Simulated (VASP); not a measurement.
Here is a VASP 6.6.1 calculation.

INCAR

```
ALGO = Normal ; EDIFF = 1E-6
ENCUT = 520 ; GGA = PS
ISIF = 2 ; ISMEAR = 0
LASPH = T ; LCHARG = F
LREAL = F ; LWAVE = F
NBANDS = 40 ; NELM = 80
PREC = Accurate ; SIGMA = 0.1
```

File KPOINTS:

```
k-points
0
Gamma
  2 2 1
```

POSCAR

```
In2Sb
1.0
    5.3792242886      0.0665854592     -0.0890955803
   -2.6319474451      4.5246579374      0.0332282559
   -0.1113309177     -0.0163326838      6.7676131150
In Sb
4 2
Direct
    0.6481520094      0.3217328887      0.2592603316
    0.3408916731      0.6889768391      0.7489397892
    0.0039596329     -0.0172127848      0.5043807197
   -0.0001598438      0.0125958985     -0.0128683433
    0.6709838461      0.3524006150      0.7490176419
    0.3359372039      0.6577829251      0.2627146775
```

Potentials or basis: VASP PAW PBE potentials, release 64 (In_d, Sb).

Run with:

```sh
$ cat potpaw_PBE.64/In_d/POTCAR potpaw_PBE.64/Sb/POTCAR > POTCAR
$ mpirun -np 1 vasp_std > vasp.out
```

Predict the pressure.

-3.1 GPa.

Predict the largest force.

0.471 eV/Å.

Stress tensor (GPa, compression positive):
```
-2.42 -1.57 -1.34
-1.57 -0.77  0.11
-1.34  0.11 -6.13
```

Caveat: the k points lie up to 0.93 Å⁻¹ apart; the PAW data sets were made with another functional, which shifts forces and pressure a little.

Timing: the PBEsol single point behind this (6 atoms in its input) needed 58 s on one MPI rank of Intel Xeon 8259CL. The host was shared with other jobs.
